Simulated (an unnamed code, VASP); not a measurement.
# One calculation of CuF, two programs

The input POSCAR:

```
CuF
1.0
    3.4732137368      0.0000000000      0.0000000000
   -1.7366068684      3.0078913288      0.0000000000
    0.0000000000      0.0000000000      5.0311778525
Cu F
2 2
Direct
    0.3333333333      0.6666666667      0.2500000000
    0.6666666667      0.3333333333      0.7500000000
    0.6666666667      0.3333333333      0.2500000000
    0.3333333333      0.6666666667      0.7500000000
```

Contents of INCAR.step1:

```
PREC     = Accurate       # precision mode
ENCUT    = 900            # plane-wave cutoff, eV
ISMEAR   = -1             # smearing method
SIGMA    = 0.02           # smearing width, eV
LREAL    = F              # projectors in reciprocal space
LASPH    = T              # aspherical terms in the spheres
NELM     = 120            # most SCF steps
NBANDS   = 34             # bands
GGA      = PE             # functional
ALGO     = Normal         # electronic algorithm
EDIFF    = 1E-5           # SCF threshold, eV
LWAVE    = T              # write WAVECAR
LCHARG   = F              # write CHGCAR
GGA_COMPAT= F
```

INCAR.step2

```
PREC     = Accurate       # precision mode
ENCUT    = 900            # plane-wave cutoff, eV
EDIFF    = 1E-6           # SCF threshold, eV
ISMEAR   = -1             # smearing method
SIGMA    = 0.02           # smearing width, eV
LREAL    = F              # projectors in reciprocal space
LASPH    = T              # aspherical terms in the spheres
NELM     = 120            # most SCF steps
ALGO     = Normal         # electronic algorithm
ISIF     = 2              # what is computed and relaxed
LWAVE    = F              # write WAVECAR
LCHARG   = F              # write CHGCAR
METAGGA  = R2SCAN         # meta-GGA
LMIXTAU  = T            
NBANDS   = 34             # bands
ISTART   = 1            
GGA_COMPAT= F
```

Contents of KPOINTS:

```
Automatic mesh
0
Gamma
  9 9 4
```

Input for the unnamed code:

```yaml
crystal:
  lattice:
    - [3.4732137368, 0.0, 0.0]
    - [-1.7366068684, 3.0078913288, 0.0]
    - [0.0, 0.0, 5.0311778525]
  atoms:
    - { symbol: Cu, position: [0.3333333333, 0.6666666667, 0.25] }
    - { symbol: Cu, position: [0.6666666667, 0.3333333333, 0.75] }
    - { symbol: F, position: [0.6666666667, 0.3333333333, 0.25] }
    - { symbol: F, position: [0.3333333333, 0.6666666667, 0.75] }
kpoints:
  mp_grid: { grid: [9, 9, 4] }
hamiltonian:
  xc: r2scan
scf:
  occupations: { method: fermi_dirac, width: 0.02 }
  n_extra_bands: 5
output:
  forces: true
  stress: true
  eigenvalues: true
```

Alike in both runs: task single point; functional r2SCAN; k mesh 9 × 9 × 4; occupations fermi-dirac, width 0.02 eV; no spin polarisation.

|  | VASP | unnamed code |
| --- | --- | --- |
| version | VASP 6.6.1 | unnamed code |
| potentials or method | VASP PAW PBE potentials, release 64 (Cu_sv_GW, F) | plane waves, PAW |
| plane-wave cutoff (eV) | 900 | 500 |
| valence electrons in the cell | 52 | 52 |

VASP gave:

* pressure (GPa): 2.2
* traceless stress, the component that is largest in VASP (GPa): -1.00

Task: Estimate the unnamed code's values.

Result: Pressure (GPa): 2.5; traceless stress, the component that is largest in VASP (GPa): -1.06.

VASP's potentials were made for PBE, not for r2SCAN. With one functional, cell and mesh, what is left measures potentials, basis and numerics.

How long it took:

- unnamed code: 4 s of wall time on 2 threads of an Arm Neoverse V2, started by `dft run input.yaml --threads 2 --pin off --max-ram 2764MiB --backend cpu --events-out ev --progress --plain --runs-dir out`.

Each time is that of a single run on a host shared with other jobs, which can slow it. A time includes anything else that the run computed. The unnamed code was a development build. These times show the scale of the cost.
